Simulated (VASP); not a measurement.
NaB, 2 atoms in the cell. It takes space group Fm-3m (No. 225, cubic). Conventional cell: a = 5.403 Å, b = 5.403 Å, c = 5.403 Å, α = 90.00°, β = 90.00°, γ = 90.00°. Within 3.6 Å of Na (site symmetry m-3m) lie 6 B at 2.70 Å. Within 3.6 Å of B (site symmetry m-3m) lie 6 Na at 2.70 Å. 

| Quantity | Value |
| --- | --- |
| Program | VASP 6.6.1 |
| Task | vibrations by perturbation theory |
| Functional | PBEsol |
| Potentials or basis | VASP PAW PBE potentials, release 64 (Na_pv, B) |
| Cutoff | 500 eV |
| k mesh | 7 × 7 × 7 |
| Occupations | fermi-dirac, width 0.1 eV |
| Spin | no spin polarisation |
| Dipole correction | no |
| Further INCAR settings | ALGO = Normal; EDIFF = 1e-08; IBRION = 8; NSW = 1 |

Potentials or basis: VASP PAW PBE potentials, release 64 (Na_pv, B).

Command:

```bash
$ cat potpaw_PBE.64/Na_pv/POTCAR potpaw_PBE.64/B/POTCAR > POTCAR
$ mpirun -np 1 vasp_std > vasp.out
```

Hardware: 1 thread of Intel Xeon 8481C, on a shared host.

Q: How long does it take, and how much memory?

A: It took 36 s on 1 thread of Intel Xeon 8481C, with other jobs on the host, peak memory 0.18 GiB. Counts: scf iterations 36, k points 20.
